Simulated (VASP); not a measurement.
# BaTiO3 (P4mm) in VASP: a series of runs

BaTiO3 is run at these levels: RPBE, revPBE+D4; tasks: single point.

All numbers are computed with VASP 6.6.1; they aren't measurements. Logs are shortened: lines on timing, memory, paths and dates and some standing lists are left out, and cuts for length are marked.

### Step 1. The cell of the first run

It takes space group P4mm (No. 99, tetragonal). The conventional cell has a = 3.987 Å, b = 3.987 Å, c = 4.440 Å, α = 90.00°, β = 90.00°, γ = 90.00°. Ba (site symmetry 4mm) has 12 O at 2.81 to 3.17 Å and 8 Ti at 3.56 to 3.62 Å within 3.7 Å. Within 2.4 Å of Ti (site symmetry 4mm) lie 5 O at 1.79 to 2.01 Å. Within 2.9 Å of O (site symmetry 2mm) lie 2 Ti at 2.01 Å and 2 Ba at 2.81 Å and 6 O at 2.82 to 2.88 Å. O (site symmetry 4mm) has 1 Ti at 1.79 Å within 2.4 Å.

### Step 2. Single point, RPBE

Contents of INCAR:

```
PREC = Accurate
ENCUT = 1340
EDIFF = 1E-6
ISMEAR = -1
SIGMA = 0.05
LREAL = False
LASPH = True
NELM = 120
ALGO = Normal
ISIF = 2
LWAVE = False
LCHARG = False
GGA = RP
NBANDS = 28
GGA_COMPAT = False
```

Contents of KPOINTS:

```
regular mesh
0
Gamma
  7 7 7
```

Contents of POSCAR:

```
BaTiO3
1.0
    3.9871377118      0.0000000000      0.0000000000
    0.0000000000      3.9871377118      0.0000000000
    0.0000000000      0.0000000000      4.4402548514
Ba Ti O
1 1 3
Direct
    0.0000000000      0.0000000000     -0.0287157967
    0.5000000000      0.5000000000      0.4614268066
    0.0000000000      0.5000000000      0.5260556392
    0.5000000000      0.0000000000      0.5260556392
    0.5000000000      0.5000000000      0.0581777117
```

Potentials or basis: VASP PAW PBE potentials, release 64 (Ba_sv, Ti_sv, O_h).

The run is started by

```bash
$ cat potpaw_PBE.64/Ba_sv/POTCAR potpaw_PBE.64/Ti_sv/POTCAR potpaw_PBE.64/O_h/POTCAR > POTCAR
$ mpirun -np 1 vasp_std > vasp.out
```

OUTCAR:

```text
PREC = Accurate
   ENCUT = 1340
   EDIFF = 1E-6
   ISMEAR = -1
   LREAL = False
   LASPH = True
   NELM = 120
   ISIF = 2
   GGA = RP

 ion  position               nearest neighbor table
   1  0.000  0.000  0.971-   3 2.81   4 2.81   3 2.81   4 2.81   5 2.85   5 2.85   5 2.85   5 2.85
                             2 3.56   2 3.56   2 3.56   2 3.56   2 3.62   2 3.62   2 3.62   2 3.62
   2  0.500  0.500  0.461-   5 1.79   4 2.01   3 2.01   4 2.01   3 2.01   1 3.56   1 3.56   1 3.56
                             1 3.56   1 3.62   1 3.62   1 3.62   1 3.62
   3  0.000  0.500  0.526-   2 2.01   2 2.01   1 2.81   1 2.81
   4  0.500  0.000  0.526-   2 2.01   2 2.01   1 2.81   1 2.81
   5  0.500  0.500  0.058-   2 1.79   1 2.85   1 2.85   1 2.85   1 2.85

  LATTYP: Found a simple tetragonal cell.
 ALAT       =     3.9871377118
 C/A-ratio  =     1.1136447177

  Lattice vectors:

 A1 = (   3.9871377118,   0.0000000000,   0.0000000000)
 A2 = (   0.0000000000,   3.9871377118,   0.0000000000)
 A3 = (   0.0000000000,   0.0000000000,   4.4402548514)

Analysis of symmetry for initial positions (statically):
=====================================================================
 Subroutine PRICEL returns:
 Original cell was already a primitive cell.

 Routine SETGRP: Setting up the symmetry group for a
 simple tetragonal supercell.

 Subroutine GETGRP returns: Found  8 space group operations
 (whereof  8 operations were pure point group operations)
 out of a pool of 16 trial point group operations.

The static configuration has the point symmetry C_4v.

Analysis of symmetry for dynamics (positions and initial velocities):
=====================================================================
 Subroutine PRICEL returns:
 Original cell was already a primitive cell.

 Routine SETGRP: Setting up the symmetry group for a
 simple tetragonal supercell.

 Subroutine GETGRP returns: Found  8 space group operations
 (whereof  8 operations were pure point group operations)
 out of a pool of 16 trial point group operations.

The dynamic configuration has the point symmetry C_4v.

 Subroutine INISYM returns: Found  8 space group operations
 (whereof  8 operations are pure point group operations),
 and found     1 'primitive' translations

----------------------------------------------------------------------------------------

                                     Primitive cell

  volume of cell :      70.5879

  direct lattice vectors                    reciprocal lattice vectors
     3.987137712  0.000000000  0.000000000     0.250806486  0.000000000  0.000000000
     0.000000000  3.987137712  0.000000000     0.000000000  0.250806486  0.000000000
     0.000000000  0.000000000  4.440254851     0.000000000  0.000000000  0.225212298

  length of vectors
     3.987137712  3.987137712  4.440254851     0.250806486  0.250806486  0.225212298

  position of ions in fractional coordinates (direct lattice)
     0.000000000  0.000000000  0.971284203
     0.500000000  0.500000000  0.461426807
     0.000000000  0.500000000  0.526055639
     0.500000000  0.000000000  0.526055639
     0.500000000  0.500000000  0.058177712

  ion indices of the primitive-cell ions
   primitive index   ion index
                 1           1
                 2           2
                 3           3
                 4           4
                 5           5

----------------------------------------------------------------------------------------

 KPOINTS: regular mesh

Automatic generation of k-mesh.
 Grid dimensions read from file:
 generate k-points for:    7    7    7

 Generating k-lattice:

  Cartesian coordinates                     Fractional coordinates (reciprocal lattice)
     0.035829498  0.000000000  0.000000000     0.142857143  0.000000000  0.000000000
     0.000000000  0.035829498  0.000000000     0.000000000  0.142857143  0.000000000
     0.000000000  0.000000000  0.032173185     0.000000000  0.000000000  0.142857143

  Length of vectors
     0.035829498  0.035829498  0.032173185

  Shift w.r.t. Gamma in fractional coordinates (k-lattice)
     0.000000000  0.000000000  0.000000000

 Subroutine IBZKPT returns following result:
 ===========================================

 Found     40 irreducible k-points:

 Following reciprocal coordinates:
            Coordinates               Weight
  0.000000  0.000000  0.000000      1.000000
  0.142857  0.000000  0.000000      4.000000
  0.285714  0.000000  0.000000      4.000000
  0.428571  0.000000  0.000000      4.000000
  0.142857  0.142857  0.000000      4.000000
  0.285714  0.142857  0.000000      8.000000
[... 16 lines left out ...]
  0.285714  0.000000  0.285714      8.000000
  0.428571  0.000000  0.285714      8.000000
 [... further k-points ...]
   k-points           NKPTS =     40   k-points in BZ     NKDIM =     40   number of bands    NBANDS=     28
   number of dos      NEDOS =    301   number of ions     NIONS =      5
   total plane-waves  NPLWV = 124416
   dimension x,y,z NGX =    48 NGY =   48 NGZ =   54
   dimension x,y,z NGXF=    96 NGYF=   96 NGZF=  108
   ions per type =               1   1   3
   NGX,Y,Z   is equivalent  to a cutoff of  20.01, 20.01, 20.22 a.u.
   NGXF,Y,Z  is equivalent  to a cutoff of  40.03, 40.03, 40.44 a.u.
 SYSTEM =  unknown system
   PREC   = accura    normal or accurate (medium, high low for compatibility)
   ISTART =      0    job   : 0-new  1-cont  2-samecut
   ICHARG =      2    charge: 1-file 2-atom 10-const
   ISPIN  =      1    spin polarized calculation?
   LNONCOLLINEAR =      F non collinear calculations
   LSORBIT =      F    spin-orbit coupling
   LASPH  =      T    aspherical Exc in radial PAW
   ENCUT  = 1340.0 eV  98.49 Ry    9.92 a.u.  11.90 11.90 13.25*2*pi/ulx,y,z
   NELM   =    120;   NELMIN=  2; NELMDL= -5     # of ELM steps
   EDIFF  = 0.1E-05   stopping-criterion for ELM
   LREAL  =      F    real-space projection
   EDIFFG = 0.1E-04   stopping-criterion for IOM
   NSW    =      0    number of steps for IOM
   IBRION =     -1    ionic relax: 0-MD 1-quasi-New 2-CG
   NFREE  =      0    steps in history (QN), initial steepest desc. (CG)
   ISIF   =      2    stress and relaxation
   ISYM   =      2    0-nonsym 1-usesym 2-fastsym
   POTIM  = 0.5000    time-step for ionic-motion
   TEBEG  =    0.0;   TEEND  =   0.0 temperature during run
   PSTRESS=    0.0 pullay stress
   NELECT =      40.0000    total number of electrons
   NUPDOWN=      -1.0000    fix difference up-down
   EMIN   =  10.00;   EMAX   =-10.00  energy-range for DOS
   EFERMI =   0.00;   METHOD = LEGACY
   ISMEAR =    -1;   SIGMA  =   0.05  broadening in eV -4-tet -1-fermi 0-gaus
   EFERMI_NEDOS =   21; number of points for ismear=-14 and -15
   IALGO  =     38    algorithm
   IMIX   =      4    mixing-type and parameters
     AMIX     =   0.40;   BMIX     =  1.00
     AMIX_MAG =   1.60;   BMIX_MAG =  1.00
  volume/ion in A,a.u.               =      14.12        95.27
  Fermi-wavevector in a.u.,A,eV,Ry     =   1.354726  2.560060 24.970524  1.835282
  Thomas-Fermi vector in A             =   2.481873
   LORBIT       =      0    0 simple, 1 ext, 2 COOP (PROOUT), +10 PAW based schemes
   GGA     = RP    functional components
   LHFCALC =     F    Hartree Fock is set to
   AEXX    =    0.0000 exact exchange contribution
   IVDW    =     0    specifies the selected vdW correction
   LEPSILON=     F    determine dielectric tensor
   LRPA    =     F    only Hartree local field effects (RPA)
 non-spin polarized calculation
  energy-cutoff  :     1340.00
  volume of cell :       70.59
 maximum number of plane-waves:      7910
 NGX is ok and might be reduce to    48

 number of electron      40.0000002 magnetization

 Free energy of the ion-electron system (eV)
  ---------------------------------------------------
  ext. energy  EPLUGINS =         0.00000000
  ---------------------------------------------------
  free energy    TOTEN  =       -38.08831009 eV

  energy without entropy =      -38.08831009  energy(sigma->0) =      -38.08831009

 E-fermi :   4.8870     XC(G=0): -10.4728

 val. band max:        3.8688048828   @ k =   0.4286   0.4286   0.4286
 cond. band min:       5.7914967592   @ k =   0.0000   0.0000   0.0000
 fundamental gap:      1.9226918763
 Fermi energy:         4.8870396358

 k-point     1 :       0.0000    0.0000    0.0000
  band No.  band energies     occupation
      1     -52.9485      2.00000
      2     -29.2653      2.00000
      3     -29.0525      2.00000
      4     -29.0525      2.00000
      5     -21.6348      2.00000
      6     -13.1700      2.00000
[... 20 lines left out ...]
     27       9.2390      0.00000
     28      10.0320      0.00000

 k-point     2 :       0.1429    0.0000    0.0000
  band No.  band energies     occupation
      1     -52.9483      2.00000
      2     -29.2649      2.00000
      3     -29.0619      2.00000
      4     -29.0522      2.00000
      5     -21.6175      2.00000
      6     -13.1701      2.00000
[... 20 lines left out ...]
     27       9.5356      0.00000
     28      10.4981      0.00000

 k-point     3 :       0.2857    0.0000    0.0000
  band No.  band energies     occupation
      1     -52.9479      2.00000
      2     -29.2640      2.00000
      3     -29.0830      2.00000
      4     -29.0514      2.00000
      5     -21.5783      2.00000
      6     -13.2204      2.00000
[... 20 lines left out ...]
     27      10.2376      0.00000
     28      11.5014      0.00000

 k-point     4 :       0.4286    0.0000    0.0000
  band No.  band energies     occupation
      1     -52.9475      2.00000
      2     -29.2632      2.00000
      3     -29.0998      2.00000
      4     -29.0508      2.00000
      5     -21.5463      2.00000
      6     -13.2924      2.00000
[... 578 lines left out ...]
     27      10.2419      0.00000
     28      11.3847      0.00000

 k-point    23 :       0.2857    0.0000    0.2857
  band No.  band energies     occupation
      1     -52.9477      2.00000
      2     -29.2721      2.00000
      3     -29.0825      2.00000
      4     -29.0511      2.00000
      5     -21.5611      2.00000
      6     -13.0833      2.00000
[... 20 lines left out ...]
     27      10.9180      0.00000
     28      11.4489      0.00000

 k-point    24 :       0.4286    0.0000    0.2857
  band No.  band energies     occupation
      1     -52.9474      2.00000
      2     -29.2711      2.00000
      3     -29.0992      2.00000
      4     -29.0505      2.00000
      5     -21.5330      2.00000
      6     -13.1010      2.00000
[... 20 lines left out ...]
     27      11.1561      0.00000
     28      11.9680      0.00000

 [... further k-points ...]

------------------------ aborting loop because EDIFF is reached ----------------------------------------

  FORCE on cell =-STRESS in cart. coord.  units (eV):
  Direction    XX          YY          ZZ          XY          YZ          ZX
  --------------------------------------------------------------------------------------
  -------------------------------------------------------------------------------------
  Total        0.5020936      0.5020936      0.4578701      0.0000000      0.0000000      0.0000000
  in kB       11.3963269     11.3963269     10.3925581      0.0000000      0.0000000      0.0000000
  external PRESSURE =      11.0617373 kB  Pullay stress =       0.0000000 kB

 VOLUME and BASIS-vectors are now :
 -----------------------------------------------------------------------------
  energy-cutoff  :     1340.00
  volume of cell :       70.59
      direct lattice vectors                 reciprocal lattice vectors
     3.987137712  0.000000000  0.000000000     0.250806486  0.000000000  0.000000000
     0.000000000  3.987137712  0.000000000     0.000000000  0.250806486  0.000000000
     0.000000000  0.000000000  4.440254851     0.000000000  0.000000000  0.225212298

 POSITION                                       TOTAL-FORCE (eV/Angst)
 -----------------------------------------------------------------------------------
      0.00000      0.00000      4.31275         0.000000      0.000000      0.079032
      1.99357      1.99357      2.04885         0.000000     -0.000000      0.011765
      0.00000      1.99357      2.33582         0.000000      0.000000     -0.036432
      1.99357      0.00000      2.33582         0.000000      0.000000     -0.036432
      1.99357      1.99357      0.25832         0.000000     -0.000000     -0.017933
 -----------------------------------------------------------------------------------
    total drift:                                0.000000     -0.000000      0.000615

  FREE ENERGIE OF THE ION-ELECTRON SYSTEM (eV)
  ---------------------------------------------------
  free  energy   TOTEN  =       -38.0883100908 eV

  energy  without entropy=      -38.0883100902  energy(sigma->0) =      -38.08831009
```

Wall time 7.6 min (1 thread of AMD EPYC 7R43 (Zen 3), shared host); peak memory 0.53 GiB.

Results:

- Free energy: -38.0883 eV
- Pressure: 1.1 GPa
- Largest force: 0.079 eV/Å
- Band gap on the k mesh: 1.92 eV (least direct gap 2.50 eV)

Forces on the atoms (eV/Å):
```
Ba   0.000  0.000  0.079
Ti   0.000  0.000  0.012
O    0.000  0.000 -0.036
O    0.000  0.000 -0.036
O    0.000  0.000 -0.018
```

Levels at points of the mesh, in eV from the valence-band top:
| k point | band 18 | band 19 | band 20 | band 21 | band 22 | band 23 |
| --- | --- | --- | --- | --- | --- | --- |
| (0.00, 0.00, 0.00) | -1.40 | -0.57 | -0.57 | 1.92 | 2.88 | 2.88 |

Caveat: the PAW data sets were made with another functional, which shifts forces and pressure a little; spin-orbit coupling is left out, which moves the levels of the heavy elements.

### Step 3. Single point, revPBE+D4

This run uses another cell than the first one, of 13.10 Å³/atom.

Contents of INCAR:

```
PREC = Accurate ; ENCUT = 1340
EDIFF = 1E-6 ; ISMEAR = -1
SIGMA = 0.05 ; LREAL = F
LASPH = T ; NELM = 120
ALGO = Normal ; ISIF = 2
LWAVE = F ; LCHARG = F
GGA = RE ; IVDW = 13
NBANDS = 28 ; GGA_COMPAT = F
```

Contents of KPOINTS:

```
Automatic mesh
0
Gamma
  7 7 7
```

Contents of POSCAR:

```
BaTiO3
1.0
    3.9736885800      0.0000000000      0.0000000000
    0.0000000000      3.9736885800      0.0000000000
    0.0000000000      0.0000000000      4.1495773695
Ba Ti O
1 1 3
Direct
    0.0000000000      0.0000000000     -0.0084530425
    0.5000000000      0.5000000000      0.4748509516
    0.0000000000      0.5000000000      0.5199023233
    0.5000000000      0.0000000000      0.5199023233
    0.5000000000      0.5000000000      0.0367974442
```

Potentials or basis: VASP PAW PBE potentials, release 64 (Ba_sv, Ti_sv, O_h).

The run is started by

```bash
$ cat potpaw_PBE.64/Ba_sv/POTCAR potpaw_PBE.64/Ti_sv/POTCAR potpaw_PBE.64/O_h/POTCAR > POTCAR
$ mpirun -np 1 vasp_std > vasp.out
```

Run time: 3.4 min. Hardware: 1 thread of Intel Xeon Platinum 8488C (Sapphire Rapids), shared host; peak memory 0.54 GiB.

It converged, with:

```
Free energy                : -40.1277 eV
Pressure                   : 1.4 GPa
Largest force              : 0.048 eV/Å
Band gap on the k mesh     : 1.95 eV (least direct gap 2.37 eV)
Dispersion energy per atom : -0.372 eV
```

Forces on the atoms (eV/Å):
```
Ba   0.000  0.000  0.048
Ti   0.000  0.000  0.017
O    0.000  0.000 -0.025
O    0.000  0.000 -0.025
O    0.000  0.000 -0.014
```

Stress tensor (GPa, compression positive):
```
1.46 0.00 0.00
0.00 1.46 0.00
0.00 0.00 1.36
```

Levels at points of the mesh, in eV from the valence-band top:
| k point | band 16 | band 17 | band 18 | band 19 | band 20 | band 21 | band 22 | band 23 | band 24 | band 25 |
| --- | --- | --- | --- | --- | --- | --- | --- | --- | --- | --- |
| (0.00, 0.00, 0.00) | -1.54 | -1.20 | -0.70 | -0.42 | -0.42 | 1.95 | 2.53 | 2.53 | 4.18 | 4.37 |

Caveat: the PAW data sets were made with another functional, which shifts forces and pressure a little; spin-orbit coupling is left out, which moves the levels of the heavy elements.
